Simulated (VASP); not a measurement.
Set up this calculation in VASP 6.6.1, as the native input.

| Property | Result |
| --- | --- |
| Task | single point |
| Functional | r2SCAN |
| Potentials or basis | VASP PAW PBE potentials, release 64 (In_d) |
| Cutoff | 550 eV |
| k mesh | 14 × 14 × 14 |
| Occupations | gaussian, width 0.1 eV |
| Spin | no spin polarisation |
| Dipole correction | no |
| Further INCAR settings | ALGO = Normal; EDIFF = 1e-06; NBANDS = 12 |

Crystal: In.

```
In
1.0
     3.03942    0.00000    0.00000
     0.00000    3.03942    0.00000
     0.00000    0.00000    3.03942
In
1
Direct
  0.00000 0.00000 0.00000
```

This isn't the form of In at room conditions, which is tetragonal.

These files were run (other wordings do the same):

POSCAR

```
In
1.0
    3.0394248533      0.0000000000      0.0000000000
    0.0000000000      3.0394248533      0.0000000000
    0.0000000000      0.0000000000      3.0394248533
In
1
Direct
    0.0000000000      0.0000000000      0.0000000000
```

INCAR.step1

```
SYSTEM = In
PREC = Accurate ; ENCUT = 550
ISMEAR = 0 ; SIGMA = 0.1
LREAL = .FALSE. ; LASPH = .TRUE.
NELM = 120 ; NBANDS = 12
GGA = PE ; ALGO = Normal
EDIFF = 1E-5 ; LWAVE = .TRUE.
LCHARG = .FALSE. ; GGA_COMPAT = .FALSE.
```

INCAR.step2

```
SYSTEM = In
PREC = Accurate ; ENCUT = 550
EDIFF = 1E-6 ; ISMEAR = 0
SIGMA = 0.1 ; LREAL = .FALSE.
LASPH = .TRUE. ; NELM = 120
ALGO = Normal ; ISIF = 2
LWAVE = .FALSE. ; LCHARG = .FALSE.
METAGGA = R2SCAN ; LMIXTAU = .TRUE.
NBANDS = 12 ; ISTART = 1
GGA_COMPAT = .FALSE.
```

KPOINTS

```
Automatic mesh
0
G
  14 14 14
  0 0 0
```

Potentials or basis: VASP PAW PBE potentials, release 64 (In_d).

Command:

```sh
$ cat potpaw_PBE.64/In_d/POTCAR > POTCAR
$ cp INCAR.step1 INCAR
$ mpirun -np 1 vasp_std > vasp.out
$ cp INCAR.step2 INCAR
$ mpirun -np 1 vasp_std > vasp.out
```

Results of the run:

* Pressure: 0.1 GPa
* Band gap on the k mesh: zero (an odd number of electrons rules out a gap without spin polarisation)

Caveat: the PAW data sets were made with another functional, which shifts forces and pressure a little; spin-orbit coupling is left out, which moves the levels of the heavy elements.

It used 56 s of CPU time on 1 thread of Intel(R) Xeon(R) Processor (Emerald Rapids), with other jobs on the host.
